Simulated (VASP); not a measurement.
# GaN (F-43m) in VASP: notebook

Runs on GaN. Level: PBE. Tasks: single point, relaxation of volume and atoms at fixed shape.

Everything below comes from runs of VASP 6.6.1. Logs are shortened: lines on timing, memory, paths and dates and some standing lists are left out, and cuts for length are marked.

### 1 The cell of the first run

Symmetry: F-43m, No. 216, cubic system. The conventional cell has a = 4.548 Å, b = 4.548 Å, c = 4.548 Å, α = 90.00°, β = 90.00°, γ = 90.00°. Within 2.6 Å of Ga (site symmetry -43m) lie 4 N at 1.97 Å. Within 2.6 Å of N (site symmetry -43m) lie 4 Ga at 1.97 Å.

### 2 Single point, PBE

Input file INCAR:

```
ALGO = Normal ; EDIFF = 1E-6
ENCUT = 600 ; GGA = PE
GGA_COMPAT = F ; ISIF = 2
ISMEAR = 0 ; LASPH = T
LCHARG = F ; LREAL = F
LWAVE = F ; NBANDS = 16
NELM = 120 ; PREC = Accurate
SIGMA = 0.01
```

Input file KPOINTS:

```
k-points
0
Gamma
  8 8 8
```

Input file POSCAR:

```
GaN
1.0
    0.0000000000      2.2741173840      2.2741173840
    2.2741173840      0.0000000000      2.2741173840
    2.2741173840      2.2741173840      0.0000000000
Ga N
1 1
Direct
    0.0000000000      0.0000000000      0.0000000000
    0.7500000000      0.7500000000      0.7500000000
```

Potentials or basis: VASP PAW PBE potentials, release 64 (Ga_d, N).

Run with:

```sh
$ cat potpaw_PBE.64/Ga_d/POTCAR potpaw_PBE.64/N/POTCAR > POTCAR
$ mpirun -np 1 vasp_std > vasp.out
```

OUTCAR:

```text
EDIFF = 1E-6
   ENCUT = 600
   GGA = PE
   ISIF = 2
   ISMEAR = 0
   LASPH = T
   LREAL = F
   NELM = 120
   PREC = Accurate

 ion  position               nearest neighbor table
   1  0.000  0.000  0.000-   2 1.97   2 1.97   2 1.97   2 1.97
   2  0.750  0.750  0.750-   1 1.97   1 1.97   1 1.97   1 1.97

  LATTYP: Found a face centered cubic cell.
 ALAT       =     4.5482347680

  Lattice vectors:

 A1 = (   0.0000000000,   2.2741173840,   2.2741173840)
 A2 = (   2.2741173840,   0.0000000000,   2.2741173840)
 A3 = (   2.2741173840,   2.2741173840,   0.0000000000)

Analysis of symmetry for initial positions (statically):
=====================================================================
 Subroutine PRICEL returns:
 Original cell was already a primitive cell.

 Routine SETGRP: Setting up the symmetry group for a
 face centered cubic supercell.

 Subroutine GETGRP returns: Found 24 space group operations
 (whereof 24 operations were pure point group operations)
 out of a pool of 48 trial point group operations.

The static configuration has the point symmetry T_d .

Analysis of symmetry for dynamics (positions and initial velocities):
=====================================================================
 Subroutine PRICEL returns:
 Original cell was already a primitive cell.

 Routine SETGRP: Setting up the symmetry group for a
 face centered cubic supercell.

 Subroutine GETGRP returns: Found 24 space group operations
 (whereof 24 operations were pure point group operations)
 out of a pool of 48 trial point group operations.

The dynamic configuration has the point symmetry T_d .

 Subroutine INISYM returns: Found 24 space group operations
 (whereof 24 operations are pure point group operations),
 and found     1 'primitive' translations

----------------------------------------------------------------------------------------

                                     Primitive cell

  volume of cell :      23.5217

  direct lattice vectors                    reciprocal lattice vectors
     0.000000000  2.274117384  2.274117384    -0.219865519  0.219865519  0.219865519
     2.274117384  0.000000000  2.274117384     0.219865519 -0.219865519  0.219865519
     2.274117384  2.274117384  0.000000000     0.219865519  0.219865519 -0.219865519

  length of vectors
     3.216087647  3.216087647  3.216087647     0.380818251  0.380818251  0.380818251

  position of ions in fractional coordinates (direct lattice)
     0.000000000  0.000000000  0.000000000
     0.750000000  0.750000000  0.750000000

  ion indices of the primitive-cell ions
   primitive index   ion index
                 1           1
                 2           2

----------------------------------------------------------------------------------------

 KPOINTS: k-points

Automatic generation of k-mesh.
 Grid dimensions read from file:
 generate k-points for:    8    8    8

 Generating k-lattice:

  Cartesian coordinates                     Fractional coordinates (reciprocal lattice)
    -0.027483190  0.027483190  0.027483190     0.125000000  0.000000000  0.000000000
     0.027483190 -0.027483190  0.027483190     0.000000000  0.125000000  0.000000000
     0.027483190  0.027483190 -0.027483190     0.000000000  0.000000000  0.125000000

  Length of vectors
     0.047602281  0.047602281  0.047602281

  Shift w.r.t. Gamma in fractional coordinates (k-lattice)
     0.000000000  0.000000000  0.000000000

 Subroutine IBZKPT returns following result:
 ===========================================

 Found     29 irreducible k-points:

 Following reciprocal coordinates:
            Coordinates               Weight
  0.000000  0.000000  0.000000      1.000000
  0.125000  0.000000  0.000000      8.000000
  0.250000  0.000000  0.000000      8.000000
  0.375000  0.000000  0.000000      8.000000
  0.500000  0.000000  0.000000      4.000000
  0.125000  0.125000  0.000000      6.000000
[... 16 lines left out ...]
  0.500000  0.250000  0.125000     48.000000
 -0.375000  0.250000  0.125000     24.000000
 [... further k-points ...]
   k-points           NKPTS =     29   k-points in BZ     NKDIM =     29   number of bands    NBANDS=     16
   number of dos      NEDOS =    301   number of ions     NIONS =      2
   total plane-waves  NPLWV =  21952
   dimension x,y,z NGX =    28 NGY =   28 NGZ =   28
   dimension x,y,z NGXF=    56 NGYF=   56 NGZF=   56
   ions per type =               1   1
   NGX,Y,Z   is equivalent  to a cutoff of  14.47, 14.47, 14.47 a.u.
   NGXF,Y,Z  is equivalent  to a cutoff of  28.95, 28.95, 28.95 a.u.
 SYSTEM =  unknown system
   PREC   = accura    normal or accurate (medium, high low for compatibility)
   ISTART =      0    job   : 0-new  1-cont  2-samecut
   ICHARG =      2    charge: 1-file 2-atom 10-const
   ISPIN  =      1    spin polarized calculation?
   LNONCOLLINEAR =      F non collinear calculations
   LSORBIT =      F    spin-orbit coupling
   LASPH  =      T    aspherical Exc in radial PAW
   ENCUT  =  600.0 eV  44.10 Ry    6.64 a.u.   6.42  6.42  6.42*2*pi/ulx,y,z
   NELM   =    120;   NELMIN=  2; NELMDL= -5     # of ELM steps
   EDIFF  = 0.1E-05   stopping-criterion for ELM
   LREAL  =      F    real-space projection
[... 7 lines left out ...]
   TEBEG  =    0.0;   TEEND  =   0.0 temperature during run
   PSTRESS=    0.0 pullay stress
   NELECT =      18.0000    total number of electrons
   NUPDOWN=      -1.0000    fix difference up-down
   EMIN   =  10.00;   EMAX   =-10.00  energy-range for DOS
   EFERMI =   0.00;   METHOD = LEGACY
   ISMEAR =     0;   SIGMA  =   0.01  broadening in eV -4-tet -1-fermi 0-gaus
   EFERMI_NEDOS =   21; number of points for ismear=-14 and -15
   IALGO  =     38    algorithm
   IMIX   =      4    mixing-type and parameters
     AMIX     =   0.40;   BMIX     =  1.00
     AMIX_MAG =   1.60;   BMIX_MAG =  1.00
  volume/ion in A,a.u.               =      11.76        79.37
  Fermi-wavevector in a.u.,A,eV,Ry     =   1.497417  2.829708 30.507772  2.242258
  Thomas-Fermi vector in A             =   2.609308
   LORBIT       =      0    0 simple, 1 ext, 2 COOP (PROOUT), +10 PAW based schemes
   GGA     = PE    functional components
   LHFCALC =     F    Hartree Fock is set to
   AEXX    =    0.0000 exact exchange contribution
   IVDW    =     0    specifies the selected vdW correction
   LEPSILON=     F    determine dielectric tensor
   LRPA    =     F    only Hartree local field effects (RPA)
 non-spin polarized calculation
 Gauss-broadening in eV      SIGMA  =   0.01
  energy-cutoff  :      600.00
  volume of cell :       23.52
 maximum number of plane-waves:       817
 NGX is ok and might be reduce to    28

 number of electron      18.0000002 magnetization

 Free energy of the ion-electron system (eV)
  ---------------------------------------------------
  ext. energy  EPLUGINS =         0.00000000
  ---------------------------------------------------
  free energy    TOTEN  =       -12.15451569 eV

  energy without entropy =      -12.15451569  energy(sigma->0) =      -12.15451569

 E-fermi :   5.0967     XC(G=0): -11.5215

 val. band max:        4.9892289748   @ k =   0.0000   0.0000   0.0000
 cond. band min:       6.5370433250   @ k =   0.0000   0.0000   0.0000
 fundamental gap:      1.5478143502
 Fermi energy:         5.0966839102

 k-point     1 :       0.0000    0.0000    0.0000
  band No.  band energies     occupation
      1     -10.7157      2.00000
      2      -8.4345      2.00000
      3      -8.4345      2.00000
      4      -8.4345      2.00000
      5      -8.1415      2.00000
      6      -8.1415      2.00000
[... 8 lines left out ...]
     15      23.6371      0.00000
     16      23.6371      0.00000

 k-point     2 :       0.1250    0.0000    0.0000
  band No.  band energies     occupation
      1     -10.5579      2.00000
      2      -8.4155      2.00000
      3      -8.4155      2.00000
      4      -8.3669      2.00000
      5      -8.1429      2.00000
      6      -8.1429      2.00000
[... 8 lines left out ...]
     15      22.0668      0.00000
     16      22.0668      0.00000

 k-point     3 :       0.2500    0.0000    0.0000
  band No.  band energies     occupation
      1     -10.2141      2.00000
      2      -8.3783      2.00000
      3      -8.3783      2.00000
      4      -8.1368      2.00000
      5      -8.1368      2.00000
      6      -8.0579      2.00000
[... 8 lines left out ...]
     15      21.6707      0.00000
     16      21.6707      0.00000

 k-point     4 :       0.3750    0.0000    0.0000
  band No.  band energies     occupation
      1      -9.9669      2.00000
      2      -8.3575      2.00000
      3      -8.3575      2.00000
      4      -8.1131      2.00000
      5      -8.1131      2.00000
      6      -7.3815      2.00000
[... 8 lines left out ...]
     15      23.0085      0.00000
     16      23.0085      0.00000

 k-point     5 :       0.5000    0.0000    0.0000
  band No.  band energies     occupation
      1      -9.8984      2.00000
      2      -8.3539      2.00000
      3      -8.3539      2.00000
      4      -8.0978      2.00000
      5      -8.0978      2.00000
      6      -6.8934      2.00000
[... 8 lines left out ...]
     15      24.3259      0.00000
     16      24.3259      0.00000

 k-point     6 :       0.1250    0.1250    0.0000
  band No.  band energies     occupation
      1     -10.5066      2.00000
      2      -8.3977      2.00000
      3      -8.3977      2.00000
      4      -8.3696      2.00000
      5      -8.1532      2.00000
      6      -8.1311      2.00000
[... 8 lines left out ...]
     15      24.2310      0.00000
     16      24.6994      0.00000
[... 267 lines left out ...]
 k-point    21 :       0.5000    0.5000    0.0000
  band No.  band energies     occupation
      1      -9.7507      2.00000
      2      -8.3519      2.00000
      3      -8.1555      2.00000
      4      -8.1555      2.00000
      5      -8.0704      2.00000
      6      -6.4653      2.00000
[... 8 lines left out ...]
     15      26.2787      0.00000
     16      29.3579      0.00000

 k-point    22 :       0.3750    0.2500    0.1250
  band No.  band energies     occupation
      1     -10.0076      2.00000
      2      -8.3376      2.00000
      3      -8.3202      2.00000
      4      -8.2119      2.00000
      5      -8.1145      2.00000
      6      -7.7037      2.00000
[... 8 lines left out ...]
     15      23.8526      0.00000
     16      25.9551      0.00000

 k-point    23 :       0.5000    0.2500    0.1250
  band No.  band energies     occupation
      1      -9.8552      2.00000
      2      -8.3330      2.00000
      3      -8.2914      2.00000
      4      -8.1828      2.00000
      5      -8.1089      2.00000
      6      -7.0215      2.00000
[... 8 lines left out ...]
     15      23.9160      0.00000
     16      25.7784      0.00000

 k-point    24 :      -0.3750    0.2500    0.1250
  band No.  band energies     occupation
      1      -9.8115      2.00000
      2      -8.3380      2.00000
      3      -8.2810      2.00000
      4      -8.1586      2.00000
      5      -8.1106      2.00000
      6      -6.5910      2.00000
[... 8 lines left out ...]
     15      23.5283      0.00000
     16      25.7236      0.00000

 [... further k-points ...]

------------------------ aborting loop because EDIFF is reached ----------------------------------------

  FORCE on cell =-STRESS in cart. coord.  units (eV):
  Direction    XX          YY          ZZ          XY          YZ          ZX
  --------------------------------------------------------------------------------------
  -------------------------------------------------------------------------------------
  Total       -0.0038918     -0.0038918     -0.0038918     -0.0000000     -0.0000000      0.0000000
  in kB       -0.2650921     -0.2650921     -0.2650921     -0.0000000     -0.0000000      0.0000000
  external PRESSURE =      -0.2650921 kB  Pullay stress =       0.0000000 kB

 VOLUME and BASIS-vectors are now :
 -----------------------------------------------------------------------------
  energy-cutoff  :      600.00
  volume of cell :       23.52
      direct lattice vectors                 reciprocal lattice vectors
     0.000000000  2.274117384  2.274117384    -0.219865519  0.219865519  0.219865519
     2.274117384  0.000000000  2.274117384     0.219865519 -0.219865519  0.219865519
     2.274117384  2.274117384  0.000000000     0.219865519  0.219865519 -0.219865519

 POSITION                                       TOTAL-FORCE (eV/Angst)
 -----------------------------------------------------------------------------------
      0.00000      0.00000      0.00000         0.000000     -0.000000     -0.000000
      3.41118      3.41118      3.41118        -0.000000      0.000000      0.000000
 -----------------------------------------------------------------------------------
    total drift:                               -0.000000     -0.000000     -0.000000

  FREE ENERGIE OF THE ION-ELECTRON SYSTEM (eV)
  ---------------------------------------------------
  free  energy   TOTEN  =       -12.1545156919 eV

  energy  without entropy=      -12.1545156919  energy(sigma->0) =      -12.15451569
```

Wall time 35 s (1 thread of Intel Xeon 8259CL, shared host); peak memory 0.13 GiB.

What came out:

```yaml
Free_energy: -12.1545 eV
Pressure: 0.0 GPa
Band_gap_on_the_k_mesh: 1.55 eV
```

Levels at points of the mesh, in eV from the valence-band top:
```csv
k point,band 7,band 8,band 9,band 10,band 11,band 12
"(0.00, 0.00, 0.00)",0.00,0.00,0.00,1.55,10.13,10.13
"(0.50, 0.00, 0.00)",-6.86,-0.93,-0.93,4.45,8.59,10.22
"(0.50, 0.50, 0.00)",-6.01,-2.61,-2.61,3.34,6.50,11.52
```

### 3 Relaxation of volume and atoms at fixed shape, PBE

This run uses another cell than the first one, of 11.44 Å³/atom.

Input file INCAR:

```
SYSTEM = GaN
  PREC = Accurate
  ENCUT = 600
  EDIFF = 1E-7
  ISMEAR = 0
  SIGMA = 0.01
  LREAL = .False.
  LASPH = .True.
  NELM = 120
  ALGO = Normal
  ISIF = 8
  LWAVE = .False.
  LCHARG = .False.
  GGA = PE
  IBRION = 2
  NSW = 80
  EDIFFG = -0.01
  GGA_COMPAT = .False.
  NELMIN = 4
```

Input file KPOINTS:

```
regular mesh
0
Gamma
  8 8 8
  0 0 0
```

Input file POSCAR:

```
GaN
1.0
    0.0000000000      2.2535000000      2.2535000000
    2.2535000000      0.0000000000      2.2535000000
    2.2535000000      2.2535000000      0.0000000000
Ga N
1 1
Direct
    0.0000000000      0.0000000000      0.0000000000
    0.7500000000      0.7500000000      0.7500000000
```

Potentials or basis: VASP PAW PBE potentials, release 64 (Ga_d, N).

Run with:

```sh
$ cat potpaw_PBE.64/Ga_d/POTCAR potpaw_PBE.64/N/POTCAR > POTCAR
$ mpirun -np 1 vasp_std > vasp.out
```

Run time: 63 s. Hardware: 1 thread of Intel Xeon 8259CL, shared host; peak memory 0.14 GiB.

The run converged. Its results:

```yaml
Free_energy: -12.1536 eV
Relaxed_volume: 11.76 Å³/atom
Relaxed_cell: a = 3.216 Å, b = 3.216 Å, c = 3.216 Å, α = 60.00°, β = 60.00°, γ = 60.00°
Space_group_after_relaxing_to_0.1_Å: F-43m (No. 216)
Energy_gained_by_relaxing: 4.7 meV/atom
Ionic_steps: 3
Pressure_after_relaxing: 0.0 GPa
Band_gap_on_the_k_mesh: 1.55 eV
```

Step by step:
| step | energy change (eV) | largest force (eV/Å) | pressure (GPa) | volume (Å³) |
| --- | --- | --- | --- | --- |
| 1 | 0.0000 | 0.0000 | 4.91 | 22.89 |
| 2 | -0.0029 | 0.0000 | -3.73 | 24.07 |
| 3 | -0.0094 | 0.0000 | -0.02 | 23.52 |

Final structure:
```
Ga N
1.0
     0.00000    2.27407    2.27407
     2.27407    0.00000    2.27407
     2.27407    2.27407    0.00000
Ga N
1 1
Direct
  0.00000 0.00000 0.00000
  0.75000 0.75000 0.75000
```

Levels at points of the mesh, in eV from the valence-band top:
```csv
k point,band 7,band 8,band 9,band 10,band 11,band 12
"(0.00, 0.00, 0.00)",0.00,0.00,0.00,1.55,10.13,10.13
"(0.50, 0.00, 0.00)",-6.86,-0.93,-0.93,4.45,8.59,10.22
"(0.50, 0.50, 0.00)",-6.01,-2.61,-2.61,3.34,6.50,11.52
```
